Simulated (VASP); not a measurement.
# Na (Pm-3m) in VASP: notebook

The runs below take Na through single point, with PBEsol+D3(BJ), PBEsol, r2SCAN.

All numbers are computed with VASP 6.6.1; they aren't measurements. Logs are shortened: lines on timing, memory, paths and dates and some standing lists are left out, and cuts for length are marked.

### Step 1. The cell of the first run

The structure is cubic, space group Pm-3m (No. 221). The conventional cell has a = 4.567 Å, b = 4.567 Å, c = 4.567 Å, α = 90.00°, β = 90.00°, γ = 90.00°.

This isn't the form of Na at room conditions, which is bcc.

### Step 2. Single point, PBEsol+D3(BJ)

INCAR

```
SYSTEM = Na
ALGO = Normal ; EDIFF = 1E-6
ENCUT = 500 ; GGA = PS
GGA_COMPAT = .FALSE. ; ISIF = 2
ISMEAR = 1 ; IVDW = 12
LASPH = .TRUE. ; LCHARG = .FALSE.
LREAL = .FALSE. ; LWAVE = .FALSE.
NBANDS = 10 ; NELM = 120
PREC = Accurate ; SIGMA = 0.1
```

KPOINTS

```
k-points
0
G
  5 5 5
  0 0 0
```

POSCAR

```
Na
1.0
    4.5665810447      0.0000000000      0.0000000000
    0.0000000000      4.5665810447      0.0000000000
    0.0000000000      0.0000000000      4.5665810447
Na
1
Direct
    0.0000000000      0.0000000000      0.0000000000
```

Potentials or basis: VASP PAW PBE potentials, release 64 (Na_pv).

Started as:

```
> cat potpaw_PBE.64/Na_pv/POTCAR > POTCAR
> mpirun -np 1 vasp_std > vasp.out
```

OUTCAR:

```text
SYSTEM = Na
   EDIFF = 1E-6
   ENCUT = 500
   GGA = PS
   ISIF = 2
   ISMEAR = 1
   IVDW = 12
   LASPH = .TRUE.
   LREAL = .FALSE.
   NELM = 120
   PREC = Accurate
 IVDW          = 12

 ion  position               nearest neighbor table
   1  0.000  0.000  0.000-

  LATTYP: Found a simple cubic cell.
 ALAT       =     4.5665810447

  Lattice vectors:

 A1 = (   4.5665810447,   0.0000000000,   0.0000000000)
 A2 = (   0.0000000000,   4.5665810447,   0.0000000000)
 A3 = (   0.0000000000,   0.0000000000,   4.5665810447)

Analysis of symmetry for initial positions (statically):
=====================================================================
 Subroutine PRICEL returns:
 Original cell was already a primitive cell.

 Routine SETGRP: Setting up the symmetry group for a
 simple cubic supercell.

 Subroutine GETGRP returns: Found 48 space group operations
 (whereof 48 operations were pure point group operations)
 out of a pool of 48 trial point group operations.

The static configuration has the point symmetry O_h .

Analysis of symmetry for dynamics (positions and initial velocities):
=====================================================================
 Subroutine PRICEL returns:
 Original cell was already a primitive cell.

 Routine SETGRP: Setting up the symmetry group for a
 simple cubic supercell.

 Subroutine GETGRP returns: Found 48 space group operations
 (whereof 48 operations were pure point group operations)
 out of a pool of 48 trial point group operations.

The dynamic configuration has the point symmetry O_h .

 Subroutine INISYM returns: Found 48 space group operations
 (whereof 48 operations are pure point group operations),
 and found     1 'primitive' translations

----------------------------------------------------------------------------------------

                                     Primitive cell

  volume of cell :      95.2299

  direct lattice vectors                    reciprocal lattice vectors
     4.566581045  0.000000000  0.000000000     0.218982208  0.000000000  0.000000000
     0.000000000  4.566581045  0.000000000     0.000000000  0.218982208  0.000000000
     0.000000000  0.000000000  4.566581045     0.000000000  0.000000000  0.218982208

  length of vectors
     4.566581045  4.566581045  4.566581045     0.218982208  0.218982208  0.218982208

  position of ions in fractional coordinates (direct lattice)
     0.000000000  0.000000000  0.000000000

  ion indices of the primitive-cell ions
   primitive index   ion index
                 1           1

----------------------------------------------------------------------------------------

 KPOINTS: k-points

Automatic generation of k-mesh.
 Grid dimensions read from file:
 generate k-points for:    5    5    5

 Generating k-lattice:

  Cartesian coordinates                     Fractional coordinates (reciprocal lattice)
     0.043796442  0.000000000  0.000000000     0.200000000  0.000000000  0.000000000
     0.000000000  0.043796442  0.000000000     0.000000000  0.200000000  0.000000000
     0.000000000  0.000000000  0.043796442     0.000000000  0.000000000  0.200000000

  Length of vectors
     0.043796442  0.043796442  0.043796442

  Shift w.r.t. Gamma in fractional coordinates (k-lattice)
     0.000000000  0.000000000  0.000000000

 Subroutine IBZKPT returns following result:
 ===========================================

 Found     10 irreducible k-points:

 Following reciprocal coordinates:
            Coordinates               Weight
  0.000000  0.000000  0.000000      1.000000
  0.200000  0.000000  0.000000      6.000000
  0.400000  0.000000  0.000000      6.000000
  0.200000  0.200000  0.000000     12.000000
  0.400000  0.200000  0.000000     24.000000
  0.400000  0.400000  0.000000     12.000000
  0.200000  0.200000  0.200000      8.000000
  0.400000  0.200000  0.200000     24.000000
  0.400000  0.400000  0.200000     24.000000
  0.400000  0.400000  0.400000      8.000000
   k-points           NKPTS =     10   k-points in BZ     NKDIM =     10   number of bands    NBANDS=     10
   number of dos      NEDOS =    301   number of ions     NIONS =      1
   total plane-waves  NPLWV =  46656
   dimension x,y,z NGX =    36 NGY =   36 NGZ =   36
   dimension x,y,z NGXF=    72 NGYF=   72 NGZF=   72
   ions per type =               1
   NGX,Y,Z   is equivalent  to a cutoff of  13.11, 13.11, 13.11 a.u.
   NGXF,Y,Z  is equivalent  to a cutoff of  26.21, 26.21, 26.21 a.u.
 SYSTEM =  Na
   PREC   = accura    normal or accurate (medium, high low for compatibility)
   ISTART =      0    job   : 0-new  1-cont  2-samecut
   ICHARG =      2    charge: 1-file 2-atom 10-const
   ISPIN  =      1    spin polarized calculation?
   LNONCOLLINEAR =      F non collinear calculations
   LSORBIT =      F    spin-orbit coupling
   LASPH  =      T    aspherical Exc in radial PAW
   ENCUT  =  500.0 eV  36.75 Ry    6.06 a.u.   8.33  8.33  8.33*2*pi/ulx,y,z
   NELM   =    120;   NELMIN=  2; NELMDL= -5     # of ELM steps
   EDIFF  = 0.1E-05   stopping-criterion for ELM
   LREAL  =      F    real-space projection
   EDIFFG = 0.1E-04   stopping-criterion for IOM
   NSW    =      0    number of steps for IOM
   IBRION =     -1    ionic relax: 0-MD 1-quasi-New 2-CG
   NFREE  =      0    steps in history (QN), initial steepest desc. (CG)
   ISIF   =      2    stress and relaxation
   ISYM   =      2    0-nonsym 1-usesym 2-fastsym
   POTIM  = 0.5000    time-step for ionic-motion
   TEBEG  =    0.0;   TEEND  =   0.0 temperature during run
   PSTRESS=    0.0 pullay stress
   NELECT =       7.0000    total number of electrons
   NUPDOWN=      -1.0000    fix difference up-down
   EMIN   =  10.00;   EMAX   =-10.00  energy-range for DOS
   EFERMI =   0.00;   METHOD = LEGACY
   ISMEAR =     1;   SIGMA  =   0.10  broadening in eV -4-tet -1-fermi 0-gaus
   EFERMI_NEDOS =   21; number of points for ismear=-14 and -15
   IALGO  =     38    algorithm
   IMIX   =      4    mixing-type and parameters
     AMIX     =   0.40;   BMIX     =  1.00
     AMIX_MAG =   1.60;   BMIX_MAG =  1.00
  volume/ion in A,a.u.               =      95.23       642.64
  Fermi-wavevector in a.u.,A,eV,Ry     =   0.685777  1.295931  6.398688  0.470290
  Thomas-Fermi vector in A             =   1.765816
   LORBIT       =      0    0 simple, 1 ext, 2 COOP (PROOUT), +10 PAW based schemes
   GGA     = PS    functional components
   LHFCALC =     F    Hartree Fock is set to
   AEXX    =    0.0000 exact exchange contribution
   IVDW    =    12    specifies the selected vdW correction
   LEPSILON=     F    determine dielectric tensor
   LRPA    =     F    only Hartree local field effects (RPA)
 non-spin polarized calculation
 Methfessel and Paxton  Order N= 1 SIGMA  =   0.10
  energy-cutoff  :      500.00
  volume of cell :       95.23
 maximum number of plane-waves:      2469
 NGX is ok and might be reduce to    36

 number of electron       6.9999988 magnetization

 Free energy of the ion-electron system (eV)
  ---------------------------------------------------
  ext. energy  EPLUGINS =         0.00000000
  ---------------------------------------------------
  free energy    TOTEN  =        -0.88077918 eV

  energy without entropy =       -0.87720037  energy(sigma->0) =       -0.87958624

 E-fermi :  -1.4817     XC(G=0):  -4.4649

 val. band max:       -1.7343113342   @ k =   0.4000   0.2000   0.0000
 cond. band min:      -1.4474427790   @ k =   0.4000   0.2000   0.2000
 fundamental gap:      0.2868685552
 Fermi energy:        -1.4816930375

 k-point     1 :       0.0000    0.0000    0.0000
  band No.  band energies     occupation
      1     -27.1378      2.00000
      2     -27.1378      2.00000
      3     -27.1378      2.00000
      4      -3.1448      2.00000
      5       3.8325      0.00000
      6       3.8325      0.00000
      7       3.8450      0.00000
      8       3.8450      0.00000
      9       3.8450      0.00000
     10       5.0089      0.00000

 k-point     2 :       0.2000    0.0000    0.0000
  band No.  band energies     occupation
      1     -27.1384      2.00000
      2     -27.1378      2.00000
      3     -27.1378      2.00000
      4      -2.8574      2.00000
      5       1.4663      0.00000
      6       4.0979      0.00000
      7       4.1084      0.00000
      8       4.1084      0.00000
      9       4.8701      0.00000
     10       7.1037      0.00000

 k-point     3 :       0.4000    0.0000    0.0000
  band No.  band energies     occupation
      1     -27.1393      2.00000
      2     -27.1377      2.00000
      3     -27.1377      2.00000
      4      -2.0217      2.00000
      5      -0.4739     -0.00000
      6       4.8068      0.00000
      7       4.8638      0.00000
      8       4.8638      0.00000
      9       5.7282      0.00000
     10       6.4160      0.00000

 k-point     4 :       0.2000    0.2000    0.0000
  band No.  band energies     occupation
      1     -27.1383      2.00000
      2     -27.1383      2.00000
      3     -27.1377      2.00000
      4      -2.5704      2.00000
      5       1.6212      0.00000
      6       1.8826      0.00000
      7       4.3711      0.00000
      8       4.7344      0.00000
      9       6.0647      0.00000
     10       7.1475      0.00000

 k-point     5 :       0.4000    0.2000    0.0000
  band No.  band energies     occupation
      1     -27.1392      2.00000
      2     -27.1383      2.00000
      3     -27.1377      2.00000
      4      -1.7343      2.00206
      5      -0.1966     -0.00000
      6       2.5570      0.00000
      7       4.0653      0.00000
      8       5.1232      0.00000
      9       5.6873      0.00000
     10       6.6790      0.00000

 k-point     6 :       0.4000    0.4000    0.0000
  band No.  band energies     occupation
      1     -27.1392      2.00000
      2     -27.1392      2.00000
      3     -27.1376      2.00000
      4      -0.8941     -0.00000
      5       0.5132     -0.00000
      6       0.7218      0.00000
      7       2.1698      0.00000
      8       5.8649      0.00000
      9       6.5301      0.00000
     10       7.3353      0.00000

 k-point     7 :       0.2000    0.2000    0.2000
  band No.  band energies     occupation
      1     -27.1383      2.00000
      2     -27.1383      2.00000
      3     -27.1383      2.00000
      4      -2.2836      2.00000
      5       1.8888      0.00000
      6       1.8888      0.00000
      7       2.3511      0.00000
      8       6.1841      0.00000
      9       6.1841      0.00000
     10       6.4184      0.00000

 k-point     8 :       0.4000    0.2000    0.2000
  band No.  band energies     occupation
      1     -27.1392      2.00000
      2     -27.1382      2.00000
      3     -27.1382      2.00000
      4      -1.4474      0.45627
      5       0.0800     -0.00000
      6       2.6419      0.00000
      7       3.0606      0.00000
      8       4.3202      0.00000
      9       4.4657      0.00000
     10       7.0582      0.00000

 k-point     9 :       0.4000    0.4000    0.2000
  band No.  band energies     occupation
      1     -27.1391      2.00000
      2     -27.1391      2.00000
      3     -27.1381      2.00000
      4      -0.6081     -0.00000
      5       0.7819      0.00000
      6       1.0020      0.00000
      7       2.4366      0.00000
      8       3.7221      0.00000
      9       5.0685      0.00000
     10       5.2899      0.00000

 k-point    10 :       0.4000    0.4000    0.4000
  band No.  band energies     occupation
      1     -27.1390      2.00000
      2     -27.1390      2.00000
      3     -27.1390      2.00000
      4       0.2292     -0.00000
      5       1.5437      0.00000
      6       1.5437      0.00000
      7       2.0595      0.00000
      8       3.1897      0.00000
      9       3.1897      0.00000
     10       3.4311      0.00000

------------------------ aborting loop because EDIFF is reached ----------------------------------------

 Edisp (eV)   -0.35978

 E8    (eV) :    -0.2552

  FORCE on cell =-STRESS in cart. coord.  units (eV):
  Direction    XX          YY          ZZ          XY          YZ          ZX
  --------------------------------------------------------------------------------------
  -------------------------------------------------------------------------------------
  Total      -0.01885    -0.01885    -0.01885     0.00000    -0.00000     0.00000
  in kB      -0.31720    -0.31720    -0.31720     0.00000    -0.00000     0.00000
  external pressure =       -0.32 kB  Pullay stress =        0.00 kB

 VOLUME and BASIS-vectors are now :
 -----------------------------------------------------------------------------
  energy-cutoff  :      500.00
  volume of cell :       95.23
      direct lattice vectors                 reciprocal lattice vectors
     4.566581045  0.000000000  0.000000000     0.218982208  0.000000000  0.000000000
     0.000000000  4.566581045  0.000000000     0.000000000  0.218982208  0.000000000
     0.000000000  0.000000000  4.566581045     0.000000000  0.000000000  0.218982208

 POSITION                                       TOTAL-FORCE (eV/Angst)
 -----------------------------------------------------------------------------------
      0.00000      0.00000      0.00000         0.000000      0.000000      0.000000
 -----------------------------------------------------------------------------------
    total drift:                                0.000000     -0.000000     -0.000000

  FREE ENERGIE OF THE ION-ELECTRON SYSTEM (eV)
  ---------------------------------------------------
  free  energy   TOTEN  =        -1.2405625417 eV

  energy  without entropy=       -1.2369837399  energy(sigma->0) =       -1.23936961
```

Run time: 4.1 s. Hardware: 1 thread of Intel Xeon 8481C, shared host; peak memory 0.19 GiB.

Results:

```
Free energy                : -1.2406 eV
Pressure                   : 0.0 GPa
Band gap on the k mesh     : zero (an odd number of electrons rules out a gap without spin polarisation)
Dispersion energy per atom : -0.360 eV
```

Levels at points of the mesh, in eV from the Fermi level:
| k point | band 1 | band 2 | band 3 | band 4 | band 5 | band 6 | band 7 | band 8 |
| --- | --- | --- | --- | --- | --- | --- | --- | --- |
| (0.00, 0.00, 0.00) | -25.66 | -25.66 | -25.66 | -1.66 | 5.31 | 5.31 | 5.33 | 5.33 |

Caveat: the PAW data sets were made with another functional, which shifts forces and pressure a little.

### Step 3. Single point, PBEsol

This run uses another cell than the first one, of 39.52 Å³/atom.

INCAR

```
PREC = Accurate
ENCUT = 500
EDIFF = 1E-6
ISMEAR = 1
SIGMA = 0.1
LREAL = F
LASPH = T
NELM = 120
ALGO = Normal
ISIF = 2
LWAVE = F
LCHARG = T
GGA = PS
LELF = T
LVHAR = T
NBANDS = 10
GGA_COMPAT = F
```

KPOINTS

```
regular mesh
0
Gamma
  5 5 5
```

POSCAR

```
Na
1.0
    3.4062242012      0.0000000000      0.0000000000
    0.0000000000      3.4062242012      0.0000000000
    0.0000000000      0.0000000000      3.4062242012
Na
1
Direct
    0.0000000000      0.0000000000      0.0000000000
```

Potentials or basis: VASP PAW PBE potentials, release 64 (Na_pv).

Started as:

```
> cat potpaw_PBE.64/Na_pv/POTCAR > POTCAR
> mpirun -np 1 vasp_std > vasp.out
```

It took 3.9 s on 1 thread of Intel Xeon 8481C, shared host; peak memory 0.14 GiB.

The run converged. Its results:

| Quantity | Value |
| --- | --- |
| Free energy | -1.2514 eV |
| Pressure | -0.1 GPa |
| Band gap on the k mesh | zero (an odd number of electrons rules out a gap without spin polarisation) |

Levels at points of the mesh, in eV from the Fermi level:
| k point | band 2 | band 3 | band 4 | band 5 | band 6 | band 7 |
| --- | --- | --- | --- | --- | --- | --- |
| (0.00, 0.00, 0.00) | -24.94 | -24.94 | -3.09 | 8.28 | 8.28 | 9.58 |

Caveat: the k points lie up to 0.37 Å⁻¹ apart, too coarse for converged energies and pressures of a metal; the PAW data sets were made with another functional, which shifts forces and pressure a little.

### Step 4. Single point, r2SCAN

This run uses another cell than the first one, of 40.41 Å³/atom.

POSCAR

```
Na
1.0
    3.4315889866      0.0000000000      0.0000000000
    0.0000000000      3.4315889866      0.0000000000
    0.0000000000      0.0000000000      3.4315889866
Na
1
Direct
    0.0000000000      0.0000000000      0.0000000000
```

INCAR.step1

```
PREC = Accurate
ENCUT = 550
ISMEAR = 1
SIGMA = 0.1
LREAL = F
LASPH = T
NELM = 120
NBANDS = 10
GGA = PE
ALGO = Normal
EDIFF = 1E-5
LWAVE = T
LCHARG = F
GGA_COMPAT = F
```

INCAR.step2

```
PREC = Accurate
ENCUT = 550
EDIFF = 1E-6
ISMEAR = 1
SIGMA = 0.1
LREAL = F
LASPH = T
NELM = 120
ALGO = Normal
ISIF = 2
LWAVE = F
LCHARG = T
METAGGA = R2SCAN
LMIXTAU = T
LELF = T
LVHAR = T
NBANDS = 10
ISTART = 1
GGA_COMPAT = F
```

KPOINTS is that of step 3.

Started as:

```
> cat potpaw_PBE.64/Na_pv/POTCAR > POTCAR
> cp INCAR.step1 INCAR
> mpirun -np 1 vasp_std > vasp.out
> cp INCAR.step2 INCAR
> mpirun -np 1 vasp_std > vasp.out
```

It took 21 s on 1 thread of Intel Xeon 8481C, shared host; peak memory 0.15 GiB.

The run converged. Its results:

| Property | Result |
| --- | --- |
| Free energy | -3.3998 eV |
| Pressure | -0.1 GPa |
| Band gap on the k mesh | zero (an odd number of electrons rules out a gap without spin polarisation) |

Levels at points of the mesh, in eV from the Fermi level:
| k point | band 2 | band 3 | band 4 | band 5 | band 6 | band 7 |
| --- | --- | --- | --- | --- | --- | --- |
| (0.00, 0.00, 0.00) | -26.23 | -26.23 | -3.27 | 8.65 | 8.65 | 10.29 |

Caveat: the k points lie up to 0.37 Å⁻¹ apart, too coarse for converged energies and pressures of a metal; the PAW data sets were made with another functional, which shifts forces and pressure a little.

### Step 5. The runs side by side

```csv
level,cell,cutoff (eV),gap on the mesh (eV),pressure (GPa)
PBEsol+D3(BJ),"a = 4.567 Å, 1 atom",500,none,0.0
PBEsol,"a = 3.406 Å, 1 atom",500,none,-0.1
r2SCAN,"a = 3.432 Å, 1 atom",550,none,-0.1
```

Alike in all rows: task single point; potentials or basis VASP PAW PBE potentials, release 64 (Na_pv); no spin polarisation; k mesh 5 × 5 × 5; smearing methfessel-paxton 0.1 eV.

Caveats: some runs use coarse meshes; the PAW data sets were made with another functional, which shifts forces and pressure a little.

Absolute energies hang on the potentials; compare differences alone.

The gap in the log of VASP goes by the Fermi energy; the results here count the filled bands.